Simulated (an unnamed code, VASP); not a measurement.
# One calculation of In27SbAs26, two programs

```
In Sb As
1.0
     0.00000    9.05400    9.05400
     9.05400    0.00000    9.05400
     9.05400    9.05400    0.00000
In Sb As
27 1 26
Cartesian
  0.0000 0.0000 0.0000
  3.0180 3.0180 0.0000
  6.0360 6.0360 0.0000
  3.0180 0.0000 3.0180
  6.0360 3.0180 3.0180
  9.0540 6.0360 3.0180
  6.0360 0.0000 6.0360
  9.0540 3.0180 6.0360
  12.0720 6.0360 6.0360
  0.0000 3.0180 3.0180
  3.0180 6.0360 3.0180
  6.0360 9.0540 3.0180
  3.0180 3.0180 6.0360
  6.0360 6.0360 6.0360
  9.0540 9.0540 6.0360
  6.0360 3.0180 9.0540
  9.0540 6.0360 9.0540
  12.0720 9.0540 9.0540
  0.0000 6.0360 6.0360
  3.0180 9.0540 6.0360
  6.0360 12.0720 6.0360
  3.0180 6.0360 9.0540
  6.0360 9.0540 9.0540
  9.0540 12.0720 9.0540
  6.0360 6.0360 12.0720
  9.0540 9.0540 12.0720
  12.0720 12.0720 12.0720
  1.5090 1.5090 1.5090
  4.5270 4.5270 1.5090
  7.5450 7.5450 1.5090
  4.5270 1.5090 4.5270
  7.5450 4.5270 4.5270
  10.5630 7.5450 4.5270
  7.5450 1.5090 7.5450
  10.5630 4.5270 7.5450
  13.5810 7.5450 7.5450
  1.5090 4.5270 4.5270
  4.5270 7.5450 4.5270
  7.5450 10.5630 4.5270
  4.5270 4.5270 7.5450
  7.5450 7.5450 7.5450
  10.5630 10.5630 7.5450
  7.5450 4.5270 10.5630
  10.5630 7.5450 10.5630
  13.5810 10.5630 10.5630
  1.5090 7.5450 7.5450
  4.5270 10.5630 7.5450
  7.5450 13.5810 7.5450
  4.5270 7.5450 10.5630
  7.5450 10.5630 10.5630
  10.5630 13.5810 10.5630
  7.5450 7.5450 13.5810
  10.5630 10.5630 13.5810
  13.5810 13.5810 13.5810
```

Alike in both runs: task electric field gradients; functional PBE; k mesh 2 × 2 × 2; occupations methfessel-paxton of order 1, width 0.05 eV; no spin polarisation.

|  | VASP | unnamed code |
| --- | --- | --- |
| version | VASP 6.6.1 | unnamed code |
| potentials or method | VASP PAW PBE potentials, release 64 (In_d, Sb, As) | plane-wave PAW, scalar-relativistic |
| plane-wave cutoff (eV) | 520 | 420 |
| valence electrons in the cell | 486 | 756 |

VASP gave:

```
pressure (GPa)                                       : 5.1
rms of the force components (eV/Å)                   : 0.217
size of Vzz on the site where it differs most (V/Å²) : 47.8
```

**Question.** Estimate the unnamed code's values.

**Answer.** Pressure (GPa): 5.0; rms of the force components (eV/Å): 0.219; size of Vzz on the site where it differs most (V/Å²): 40.3.

Atom by atom the forces differ by 0.002 eV/Å (rms over components). VASP's potentials hold 486 valence electrons a cell and the unnamed code's 756, so a difference there can come from the potentials and not from the codes.

Neither program's run includes spin-orbit coupling.

Cost of the runs:

- unnamed code: 46 s of wall time on 4 threads of an AMD EPYC 9R14 (Zen 4), started by `dft run input.yaml --threads 4 --pin off --max-ram 10240MiB --backend cpu --events-out ev --progress --plain --runs-dir out`.

Each run was timed once on a shared host, so it is rough. A run may also have computed things that aren't shown. The unnamed code was a development build. These times show the scale of the cost.
